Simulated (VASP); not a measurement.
# Al16HRu16 (a cell with a defect) in VASP: a series of runs

Runs on Al16HRu16 (a cell with a defect). Level: PBE. Tasks: single point.

Program: VASP 6.6.1. These are calculated values, not measurements. Logs are shortened: lines on timing, memory, paths and dates and some standing lists are left out, and cuts for length are marked.

### 1 The cell of the first run

The cell holds a defect, 33 atoms: a = 8.495 Å, b = 8.495 Å, c = 8.495 Å, α = 60.00°, β = 60.00°, γ = 60.00°.

### 2 Single point, PBE

The input, INCAR:

```
SYSTEM = Al16HRu16
PREC     = Accurate       ! precision mode
ENCUT    = 520            ! plane-wave cutoff, eV
EDIFF    = 1E-7           ! SCF threshold, eV
ISMEAR   = 1              ! smearing method
SIGMA    = 0.1            ! smearing width, eV
LREAL    = Auto         
LASPH    = .True.         ! aspherical terms in the spheres
NELM     = 60             ! most SCF steps
ALGO     = Normal         ! electronic algorithm
ISIF     = 2              ! what is computed and relaxed
LWAVE    = .False.        ! write WAVECAR
LCHARG   = .True.         ! write CHGCAR
GGA      = PE             ! functional
LELF     = .True.         ! ELF
LVHAR    = .True.       
NBANDS   = 158            ! bands
LUSENCCL = .False.
```

The input, KPOINTS:

```
regular mesh
0
Gamma
  4 4 4
  0 0 0
```

The input, POSCAR:

```
Al16HRu16
1.0
    0.0000000000      6.0068828200      6.0068828200
    6.0068828200      0.0000000000      6.0068828200
    6.0068828200      6.0068828200      0.0000000000
Al Ru H
16 16 1
Direct
    0.0010947100     -0.0001120600     -0.0003113000
    0.2535008800      0.2478131900      0.2489214900
    0.0023952300     -0.0032973000      0.5000708300
    0.2503416900      0.2492374200      0.7504011200
    0.0008312700      0.5021362300     -0.0027775600
    0.2504265700      0.7510954000      0.2484879600
    0.0008194300      0.4996134700      0.4999480200
    0.2479728600      0.7495978800      0.7501523200
    0.4990604400     -0.0001977300     -0.0001762100
    0.7480431200      0.2494570800      0.2500144100
    0.5006173800      0.0023740600      0.4974290100
    0.7505974400      0.2495041300      0.7500536300
    0.4995811700      0.4995276100      0.0028157700
    0.7546174200      0.7621226800      0.2375661700
    0.4880165500      0.4955067000      0.5040386800
    0.7506847600      0.7506586700      0.7517179500
    0.1233563400      0.1268315300      0.1256616500
    0.3729655900      0.3750549000      0.3745343600
    0.1258887000      0.1243635200      0.6249364800
    0.3755522500      0.3746002000      0.8751977400
    0.1257961900      0.6244568300      0.1249135600
    0.3772286200      0.8729719400      0.3749580400
    0.1229881700      0.6250338400      0.6245571800
    0.3762317900      0.8740177900      0.8727798600
    0.6252689900      0.1271382100      0.1223434100
    0.8812540200      0.3690330700      0.3710190200
    0.6257820400      0.1243595000      0.6250058000
    0.8755786100      0.3746306700      0.8752472100
    0.6256026500      0.6246758900      0.1265546700
    0.8756140100      0.8747069200      0.3751137200
    0.6218484000      0.6285065800      0.6304759800
    0.8751603400      0.8772139300      0.8724596900
    0.6995825200      0.5506058800      0.4488506600
```

Potentials or basis: VASP PAW PBE potentials, release 64 (Al, Ru_pv, H).

Started as:

```console
> cat potpaw_PBE.64/Al/POTCAR potpaw_PBE.64/Ru_pv/POTCAR potpaw_PBE.64/H/POTCAR > POTCAR
> mpirun -np 1 vasp_std > vasp.out
```

OUTCAR:

```text
SYSTEM = Al16HRu16
   PREC = Accurate
   ENCUT = 520
   EDIFF = 1E-7
   ISMEAR = 1
   LREAL = Auto
   LASPH = .True.
   NELM = 60
   ISIF = 2
   GGA = PE

 ion  position               nearest neighbor table
   1  0.001  1.000  1.000-  28 2.60  19 2.60  24 2.60  17 2.60  30 2.60  21 2.60  25 2.61  32 2.61
                            14 2.91   6 2.99   4 3.00   8 3.00  10 3.00  12 3.00
   2  0.254  0.248  0.249-  25 2.58  26 2.58  18 2.58  20 2.59  17 2.60  22 2.60  19 2.61  21 2.61
                            11 2.98   9 2.99  13 2.99   3 3.02   7 3.02   5 3.03
   3  0.002  0.997  0.500-  23 2.58  26 2.58  32 2.58  30 2.59  17 2.60  22 2.60  19 2.61  27 2.61
                             8 2.98   6 2.99  16 2.99   2 3.02  12 3.02  10 3.03
   4  0.250  0.249  0.750-  28 2.60  19 2.60  24 2.60  17 2.60  20 2.60  27 2.60  23 2.61  18 2.61
                            15 2.91   9 2.99   1 3.00   5 3.00  11 3.00   7 3.00
   5  0.001  0.502  0.997-  23 2.58  26 2.59  20 2.60  28 2.60  21 2.60  32 2.60  29 2.60  17 2.60
                             8 2.97  16 2.98   4 3.00  14 3.01   2 3.03  10 3.04
   6  0.250  0.751  0.248-  30 2.60  21 2.60  22 2.60  29 2.60  24 2.61  17 2.61  18 2.61  23 2.61
                            15 2.96   3 2.99  13 2.99   9 2.99   1 2.99   7 3.01
   7  0.001  0.500  0.500-  18 2.58  23 2.58  21 2.60  30 2.60  19 2.60  28 2.60  31 2.63  26 2.63
                             4 3.00  12 3.01   6 3.01  16 3.02   2 3.02  14 3.06
   8  0.248  0.750  0.750-  32 2.59  31 2.59  21 2.60  19 2.60  20 2.60  23 2.60  22 2.60  24 2.60
                             5 2.97   3 2.98   1 3.00  15 3.01  13 3.03  11 3.04
   9  0.499  1.000  1.000-  20 2.60  27 2.60  29 2.60  22 2.60  24 2.61  17 2.61  25 2.61  32 2.61
[... 32 lines left out ...]
                            20 2.98  28 2.99  32 3.00  18 3.00  22 3.02  30 3.02
  26  0.881  0.369  0.371-  33 1.68   2 2.58   3 2.58  10 2.59   5 2.59  12 2.63   7 2.63  14 2.73
                            15 2.73  17 2.93  19 3.00  21 3.00  27 3.00  29 3.00  31 3.12
  27  0.626  0.124  0.625-  15 2.58  16 2.59  11 2.60   9 2.60  10 2.60  12 2.60   4 2.60   3 2.61
                            32 2.98  30 3.00  24 3.00  26 3.00  20 3.01  18 3.02
  28  0.876  0.375  0.875-   1 2.60   5 2.60   4 2.60  10 2.60   7 2.60  12 2.60  13 2.61  16 2.61
                            25 2.99  23 2.99  17 2.99  31 2.99  19 3.01  29 3.01
  29  0.626  0.625  0.127-  16 2.60  13 2.60   9 2.60   6 2.60  10 2.60   5 2.60  14 2.62  15 2.62
                            22 2.98  26 3.00  28 3.01  32 3.02  18 3.02  24 3.02
  30  0.876  0.875  0.375-  14 2.58   3 2.59  10 2.60   6 2.60  11 2.60   7 2.60   1 2.60  16 2.61
                            23 2.98  27 3.00  17 3.00  31 3.00  21 3.01  25 3.02
  31  0.622  0.629  0.630-  33 1.68  16 2.58  13 2.58  11 2.59   8 2.59   7 2.63  12 2.63  14 2.73
                            15 2.73  24 2.93  28 2.99  30 3.00  22 3.01  20 3.01  26 3.12
  32  0.875  0.877  0.872-  14 2.53  16 2.58  12 2.58   3 2.58   8 2.59   5 2.60   1 2.61   9 2.61
                            27 2.98  19 2.99  25 3.00  23 3.00  29 3.02  21 3.02
  33  0.700  0.551  0.449-  26 1.68  31 1.68  14 1.86  15 1.86

  LATTYP: Found a face centered cubic cell.
 ALAT       =    12.0137656400

  Lattice vectors:

 A1 = (   0.0000000000,   6.0068828200,   6.0068828200)
 A2 = (   6.0068828200,   0.0000000000,   6.0068828200)
 A3 = (   6.0068828200,   6.0068828200,   0.0000000000)

Analysis of symmetry for initial positions (statically):
[... 210 lines left out ...]
  Thomas-Fermi vector in A             =   2.525935
   LORBIT       =      0    0 simple, 1 ext, 2 COOP (PROOUT), +10 PAW based schemes
   GGA     = PE    functional components
   LHFCALC =     F    Hartree Fock is set to
   AEXX    =    0.0000 exact exchange contribution
   IVDW    =     0    specifies the selected vdW correction
   LEPSILON=     F    determine dielectric tensor
   LRPA    =     F    only Hartree local field effects (RPA)
 non-spin polarized calculation
 Methfessel and Paxton  Order N= 1 SIGMA  =   0.10
  energy-cutoff  :      520.00
  volume of cell :      433.49
 maximum number of plane-waves:     11708
   NGX = 31   NGY = 31   NGZ = 31

 number of electron     273.0000049 magnetization

 Free energy of the ion-electron system (eV)
  ---------------------------------------------------
  ext. energy  EPLUGINS =         0.00000000
  ---------------------------------------------------
  free energy    TOTEN  =      -231.11574016 eV

  energy without entropy =     -231.09327842  energy(sigma->0) =     -231.10825291

 E-fermi :  10.6755     XC(G=0): -12.5245

 val. band max:       10.6753060702   @ k =   0.0000  -0.2500   0.2500
 cond. band min:      10.6755075189   @ k =   0.5000  -0.2500  -0.2500
 fundamental gap:      0.0002014487
 Fermi energy:        10.6754744731

 k-point     1 :       0.0000    0.0000    0.0000
  band No.  band energies     occupation
      1     -31.5758      2.00000
      2     -31.4889      2.00000
      3     -31.3692      2.00000
      4     -31.3622      2.00000
      5     -31.3449      2.00000
      6     -31.3423      2.00000
[... 3613 lines left out ...]
    147      12.7828      0.00000
    148      12.8483      0.00000

 [... further k-points ...]

 [bands above 148 left out]

------------------------ aborting loop because EDIFF is reached ----------------------------------------

  FORCE on cell =-STRESS in cart. coord.  units (eV):
  Direction    XX          YY          ZZ          XY          YZ          ZX
  --------------------------------------------------------------------------------------
  -------------------------------------------------------------------------------------
  Total        4.5133042      3.6364394      4.0973323     -0.0031331      0.0043998      0.0054464
  in kB       16.6812161     13.4403155     15.1437802     -0.0115801      0.0162615      0.0201301
  external PRESSURE =      15.0884373 kB  Pullay stress =       0.0000000 kB

 VOLUME and BASIS-vectors are now :
 -----------------------------------------------------------------------------
  energy-cutoff  :      520.00
  volume of cell :      433.49
      direct lattice vectors                 reciprocal lattice vectors
     0.000000000  6.006882820  6.006882820    -0.083237848  0.083237848  0.083237848
     6.006882820  0.000000000  6.006882820     0.083237848 -0.083237848  0.083237848
     6.006882820  6.006882820  0.000000000     0.083237848  0.083237848 -0.083237848

 POSITION                                       TOTAL-FORCE (eV/Angst)
 -----------------------------------------------------------------------------------
     12.01122      6.01159      6.01279        -0.000526      0.024917      0.027881
      2.98383      3.01799      3.01133         0.009654     -0.014920     -0.021291
      8.99094      3.01825      6.00146         0.012529     -0.016876      0.023689
      6.00471      6.01134      3.00091        -0.002643      0.027027     -0.033170
      9.00647      5.99519      3.02127        -0.000299      0.007975     -0.023502
      6.00438      2.99692      6.01603        -0.000517     -0.017611      0.027964
[... 25 lines left out ...]
     10.51008     10.49775     10.52631        -0.078973      0.005439      0.020759
      6.00362      6.89850      7.50974         0.005489     -0.007760     -0.002392
 -----------------------------------------------------------------------------------
    total drift:                                0.004351     -0.008101     -0.001318

  FREE ENERGIE OF THE ION-ELECTRON SYSTEM (eV)
  ---------------------------------------------------
  free  energy   TOTEN  =      -231.1157401577 eV

  energy  without entropy=     -231.0932784191  energy(sigma->0) =     -231.10825291
```

stdout:

```text
Offloading initialized ...    1 GPUs detected
 POSCAR found type information on POSCAR AlRuH
 POSCAR found :  3 types and      33 ions
 scaLAPACK will be used selectively (only on CPU)
 LDA part: xc-table for (Slater+PW92), standard interpolation
 POSCAR, INCAR and KPOINTS ok, starting setup
 FFT: planning ... GRIDC
 FFT: planning ... GRID_SOFT
 FFT: planning ... GRID
 WAVECAR not read
 entering main loop
```

Wall time 23 min (1 × NVIDIA H100 80GB with 1 thread of AMD EPYC 7R13 (Zen 3), shared host); peak memory 2.5 GiB.

What came out:

| Property | Result |
| --- | --- |
| Free energy | -231.1157 eV |
| Pressure | 1.5 GPa |
| Largest force | 0.082 eV/Å |
| Band gap on the k mesh | zero (an odd number of electrons rules out a gap without spin polarisation) |

Forces in eV/Å, atoms in the order of the input:
```
Al  -0.001  0.025  0.028
Al   0.010 -0.015 -0.021
Al   0.013 -0.017  0.024
Al  -0.003  0.027 -0.033
Al   0.000  0.008 -0.024
Al  -0.001 -0.018  0.028
Al   0.000  0.001 -0.013
Al   0.003  0.007  0.021
Al  -0.001 -0.017 -0.026
Al  -0.003  0.007  0.022
Al   0.001  0.009 -0.026
Al  -0.001  0.007  0.012
Al  -0.007 -0.016  0.026
Al  -0.003  0.002 -0.011
Al   0.002  0.007  0.020
Al  -0.006 -0.014 -0.024
Ru   0.000  0.023  0.001
Ru  -0.077  0.010 -0.017
Ru   0.034 -0.028 -0.002
Ru  -0.031 -0.005  0.000
Ru   0.031 -0.003  0.005
Ru  -0.034 -0.011  0.000
Ru   0.074  0.010 -0.015
Ru  -0.008  0.024  0.000
Ru   0.078  0.004  0.021
Ru  -0.077  0.016 -0.004
Ru   0.032 -0.007 -0.002
Ru  -0.033 -0.029  0.000
Ru   0.034 -0.013 -0.004
Ru  -0.031 -0.004  0.002
Ru   0.079  0.010 -0.006
Ru  -0.079  0.005  0.021
H    0.005 -0.008 -0.002
```

Stress tensor (GPa, compression positive):
```
1.67 0.00 0.00
0.00 1.34 0.00
0.00 0.00 1.51
```

Levels at points of the mesh, in eV from the Fermi level:
| k point | band 133 | band 134 | band 135 | band 136 | band 137 | band 138 | band 139 | band 140 |
| --- | --- | --- | --- | --- | --- | --- | --- | --- |
| (0.00, 0.00, 0.00) | -1.22 | -1.20 | -1.19 | 0.09 | 0.10 | 0.10 | 0.34 | 0.34 |
| (0.50, 0.00, 0.00) | -0.33 | -0.31 | -0.30 | -0.29 | -0.28 | -0.27 | 0.00 | 0.02 |
| (0.00, 0.50, 0.00) | -0.33 | -0.31 | -0.30 | -0.29 | -0.28 | -0.27 | 0.00 | 0.02 |
| (0.00, 0.00, 0.50) | -0.34 | -0.31 | -0.30 | -0.29 | -0.28 | -0.27 | 0.00 | 0.02 |
| (0.50, 0.50, 0.50) | -0.33 | -0.31 | -0.30 | -0.29 | -0.28 | -0.27 | 0.00 | 0.02 |
| (0.50, 0.50, 0.00) | -0.51 | -0.50 | 0.19 | 0.22 | 0.60 | 0.61 | 0.63 | 0.69 |
| (0.00, 0.50, 0.50) | -0.53 | -0.52 | 0.22 | 0.23 | 0.29 | 0.55 | 0.61 | 0.64 |
| (0.50, 0.00, 0.50) | -0.51 | -0.51 | 0.21 | 0.23 | 0.59 | 0.60 | 0.61 | 0.65 |

### 3 Single point, PBE

INCAR: that of step 2 with these lines changed.

```diff
@@ -8,3 +8,3 @@
 LASPH    = .True.         ! aspherical terms in the spheres
-NELM     = 60             ! most SCF steps
+NELM     = 100            ! most SCF steps
 ALGO     = Normal         ! electronic algorithm
```

The input, KPOINTS:

```
Automatic mesh
0
Gamma
  4 4 4
  0 0 0
```

The input, POSCAR:

```
Al16HRu16
1.0
    0.0000000000      6.0068828200      6.0068828200
    6.0068828200      0.0000000000      6.0068828200
    6.0068828200      6.0068828200      0.0000000000
Al Ru H
16 16 1
Direct
    0.0005105100      0.0001421100     -0.0005624900
    0.2485098600      0.2525335500      0.2498184500
   -0.0025740600      0.0014454900      0.5009224100
    0.2498189100      0.2494436200      0.7501509600
    0.0029594200      0.4997913800     -0.0003560200
    0.2500043800      0.7497602800      0.2498290900
    0.0003580600      0.4981495700      0.5014428500
    0.2500065400      0.7471595200      0.7525865100
    0.5001891500     -0.0000400700     -0.0003647800
    0.7501580100      0.2470042900      0.2524367500
    0.5028020000     -0.0000516200      0.4998003200
    0.7518087700      0.2495918600      0.7499982800
    0.5001948000      0.4986738300     -0.0018525300
    0.7629671400      0.7536595400      0.2459389900
    0.4962969900      0.4869896200      0.5125952200
    0.7512824200      0.7497651400      0.7470478700
    0.1249243100      0.1250210000      0.1249726300
    0.3752430300      0.3747142500      0.3746666800
    0.1275775000      0.1223912200      0.6241423400
    0.3756614900      0.3720934400      0.8775639800
    0.1279372700      0.6242307700      0.1252910600
    0.3698060200      0.8801585700      0.3786243900
    0.1250358600      0.6249268400      0.6248747200
    0.3753343200      0.8746214800      0.8745658900
    0.6250260900      0.1249187700      0.1248871200
    0.8736638000      0.3762925500      0.3748068300
    0.6257274700      0.1220198500      0.6275038900
    0.8745205400      0.3754419100      0.8772071800
    0.6289949300      0.6209687500      0.1194267500
    0.8778717000      0.8743060600      0.3753525400
    0.6251696400      0.6247807000      0.6233048200
    0.8752341200      0.8746996200      0.8746781700
    0.5515526500      0.6984110700      0.3011691500
```

Potentials or basis: VASP PAW PBE potentials, release 64 (Al, Ru_pv, H).

Started as:

```console
> cat potpaw_PBE.64/Al/POTCAR potpaw_PBE.64/Ru_pv/POTCAR potpaw_PBE.64/H/POTCAR > POTCAR
> mpirun -np 1 vasp_std > vasp.out
```

Run time: 24 min. Hardware: 1 × NVIDIA H100 80GB with 1 thread of AMD EPYC 7R13 (Zen 3), shared host; peak memory 2.5 GiB.

It converged, with:

```yaml
Free_energy: -231.1155 eV
Pressure: 1.5 GPa
Largest_force: 0.095 eV/Å
Band_gap_on_the_k_mesh: zero (an odd number of electrons rules out a gap without spin polarisation)
```

Forces on the atoms (eV/Å):
```
Al  -0.001 -0.026  0.032
Al  -0.006  0.018 -0.026
Al  -0.007  0.018  0.026
Al  -0.001 -0.026 -0.032
Al  -0.001 -0.010 -0.026
Al  -0.002  0.002  0.015
Al   0.001  0.016 -0.024
Al   0.002 -0.011  0.026
Al  -0.003  0.002 -0.016
Al  -0.001 -0.011  0.026
Al   0.002 -0.011 -0.026
Al   0.000  0.016  0.025
Al   0.008  0.018  0.025
Al   0.000 -0.014 -0.012
Al   0.001 -0.014  0.013
Al   0.008  0.018 -0.025
Ru  -0.039  0.021  0.000
Ru   0.037  0.009 -0.009
Ru   0.010 -0.021  0.000
Ru   0.070 -0.011 -0.018
Ru  -0.071 -0.011  0.018
Ru   0.094 -0.013  0.000
Ru  -0.038  0.008 -0.009
Ru   0.041  0.021  0.000
Ru  -0.038  0.008  0.009
Ru   0.040  0.020  0.000
Ru  -0.071 -0.011 -0.018
Ru  -0.010 -0.023  0.000
Ru  -0.094 -0.014  0.000
Ru   0.070 -0.010  0.018
Ru  -0.040  0.020  0.000
Ru   0.038  0.009  0.009
H    0.001  0.013  0.000
```

Stress tensor (GPa, compression positive):
```
1.67 0.00 0.00
0.00 1.35 0.00
0.00 0.00 1.52
```

Levels at points of the mesh, in eV from the Fermi level:
```csv
k point,band 133,band 134,band 135,band 136,band 137,band 138,band 139,band 140
"(0.00, 0.00, 0.00)",-1.22,-1.20,-1.19,0.09,0.10,0.10,0.34,0.34
"(0.50, 0.00, 0.00)",-0.33,-0.31,-0.30,-0.29,-0.28,-0.27,0.00,0.02
"(0.00, 0.50, 0.00)",-0.33,-0.31,-0.30,-0.29,-0.28,-0.27,0.00,0.02
"(0.00, 0.00, 0.50)",-0.33,-0.31,-0.30,-0.29,-0.28,-0.27,0.00,0.02
"(0.50, 0.50, 0.50)",-0.33,-0.31,-0.30,-0.29,-0.28,-0.27,0.00,0.02
"(0.50, 0.50, 0.00)",-0.51,-0.50,0.19,0.22,0.60,0.61,0.62,0.69
"(0.00, 0.50, 0.50)",-0.53,-0.52,0.22,0.23,0.30,0.55,0.61,0.64
"(0.50, 0.00, 0.50)",-0.51,-0.51,0.21,0.23,0.58,0.60,0.61,0.65
```
